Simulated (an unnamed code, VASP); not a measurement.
# Pb: VASP beside the unnamed code

INCAR

```
SYSTEM = Pb
PREC     = Accurate       ! precision mode
ENCUT    = 520            ! plane-wave cutoff, eV
EDIFF    = 1E-6           ! SCF threshold, eV
ISMEAR   = -1             ! smearing method
SIGMA    = 0.08           ! smearing width, eV
LREAL    = .FALSE.        ! projectors in reciprocal space
LASPH    = .TRUE.         ! aspherical terms in the spheres
NELM     = 60             ! most SCF steps
ALGO     = Normal         ! electronic algorithm
ISIF     = 2              ! what is computed and relaxed
LWAVE    = .FALSE.        ! write WAVECAR
LCHARG   = .FALSE.        ! write CHGCAR
GGA      = PE             ! functional
NBANDS   = 21             ! bands
```

Contents of KPOINTS:

```
regular mesh
0
G
  14 14 8
  0 0 0
```

File POSCAR:

```
Pb
1.0
    3.5482533262      0.0000000000      0.0000000000
   -1.7741266631      3.0728775195      0.0000000000
    0.0000000000      0.0000000000      5.6996356773
Pb
2
Direct
    0.3333333333      0.6666666667      0.2500000000
    0.6666666667      0.3333333333      0.7500000000
```

Input for the unnamed code:

```yaml
crystal:
  lattice:
    - [3.5482533262, 0.0, 0.0]
    - [-1.7741266631, 3.0728775195, 0.0]
    - [0.0, 0.0, 5.6996356773]
  atoms:
    - { symbol: Pb, position: [0.3333333333, 0.6666666667, 0.25] }
    - { symbol: Pb, position: [0.6666666667, 0.3333333333, 0.75] }
kpoints:
  mp_grid: { grid: [14, 14, 8] }
scf:
  occupations: { method: fermi_dirac, width: 0.08 }
hamiltonian:
  xc: pbe
  pseudopotentials: { kind: all_electron, lapw: { basis_error: 0.0005 } }
output:
  forces: true
  stress: true
  eigenvalues: true
```

Change from the starting cell: volume scaled by 1.06.

Alike in both runs: task single point; functional PBE; k mesh 14 × 14 × 8; occupations fermi-dirac, width 0.08 eV; no spin polarisation.

|  | VASP | unnamed code |
| --- | --- | --- |
| version | VASP 6.6.1 | unnamed code |
| potentials or method | VASP PAW PBE potentials, release 64 (Pb_d), cutoff 520 eV | all-electron LAPW, scalar-relativistic |

The unnamed code gave:

- pressure (GPa): 1.1
- traceless stress, the component that is largest in VASP (GPa): 0.95

**Question.** What did VASP give for the same quantities?

**Answer.** Pressure (GPa): 1.1; traceless stress, the component that is largest in VASP (GPa): 0.94.

The unnamed code ran all-electron here, and VASP with PAW potentials.

Spin-orbit coupling is off throughout.
